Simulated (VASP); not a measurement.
Crystal: Te2Mo.

```
CELL_PARAMETERS angstrom
3.51820 0.00000 0.00000
-1.75910 3.04685 0.00000
0.00000 0.00000 13.97360
ATOMIC_POSITIONS crystal
Te 0.33333 0.66667 0.62100
Te 0.66667 0.33333 0.12100
Te 0.33333 0.66667 0.87900
Te 0.66667 0.33333 0.37900
Mo 0.33333 0.66667 0.25000
Mo 0.66667 0.33333 0.75000
```

```yaml
Program: VASP 6.6.1
Task: relaxation of cell and atoms
Functional: r2SCAN
Potentials_or_basis: VASP PAW PBE potentials, release 64 (Te, Mo_sv)
Cutoff: 600 eV
k_mesh: 9 × 9 × 2
Occupations: gaussian, width 0.02 eV
Spin: no spin polarisation
```

At the start: pressure 2.3 GPa; volume 24.96 Å³/atom.

**Question.** Where does the relaxation end?

**Answer.** Over 27 steps the energy falls by 13.0 meV/atom and the volume is 27.01 Å³/atom (+8.2 %); space group P6_3/mmc (No. 194, to 0.1 Å) before and after.

Step by step:
```
step  energy change (eV)  largest force (eV/Å)  pressure (GPa)  volume (Å³)
   1              0.0000                0.0525            2.34       149.79
   2              0.0050                0.6526           -2.55       157.84
   3             -0.0273                0.3496           -0.14       153.56
   4             -0.0436                0.1678            0.00       154.90
   5             -0.0453                0.0919            0.06       155.45
   6             -0.0542                0.0749            0.07       156.18
   7             -0.0713                0.0259            0.15       158.31
   8             -0.0748                0.0709            0.56       162.51
   9             -0.0772                0.0461            0.43       161.13
  10             -0.0559                0.3246           -1.89       166.09
  11             -0.0780                0.0166            0.02       161.95
  12             -0.0781                0.0203           -0.01       162.25
  13             -0.0782                0.0040            0.01       162.11
  14             -0.0782                0.0035            0.02       162.11
  15             -0.0782                0.0064            0.02       162.03
  16             -0.0782                0.0025           -0.01       162.11
  17             -0.0782                0.0065            0.03       162.04
  18             -0.0782                0.0060            0.03       162.06
  19             -0.0782                0.0048            0.02       162.08
  20             -0.0782                0.0035            0.02       162.10
  21             -0.0782                0.0001            0.00       162.11
  22             -0.0782                0.0029           -0.02       162.12
  23             -0.0782                0.0012           -0.02       162.11
  24             -0.0782                0.0002           -0.02       162.11
  25             -0.0782                0.0001           -0.01       162.11
  26             -0.0782                0.0001           -0.01       162.09
  27             -0.0782                0.0005            0.00       162.04
```

Final structure:
```cif
data_structure
_symmetry_space_group_name_H-M 'P 1'
_symmetry_Int_Tables_number 1
_cell_length_a 3.5638
_cell_length_b 3.5638
_cell_length_c 14.7321
_cell_angle_alpha 90.000
_cell_angle_beta 90.000
_cell_angle_gamma 120.000
_cell_volume 162.04
loop_
_atom_site_label
_atom_site_type_symbol
_atom_site_fract_x
_atom_site_fract_y
_atom_site_fract_z
_atom_site_occupancy
Te1 Te 0.33333 0.66667 0.62841 1
Te2 Te 0.66667 0.33333 0.12841 1
Te3 Te 0.33333 0.66667 0.87159 1
Te4 Te 0.66667 0.33333 0.37159 1
Mo1 Mo 0.33333 0.66667 0.25000 1
Mo2 Mo 0.66667 0.33333 0.75000 1
```

Caveat: the PAW data sets were made with another functional, which shifts forces and pressure a little.

Timing: the r2SCAN cell relaxation behind this (6 atoms in its input) took 2 h of wall time on one MPI rank of Intel Xeon Platinum 8559C (Emerald Rapids). Command: `mpirun -np 1 vasp_std > vasp.out`. The host was shared, so the time is rough.
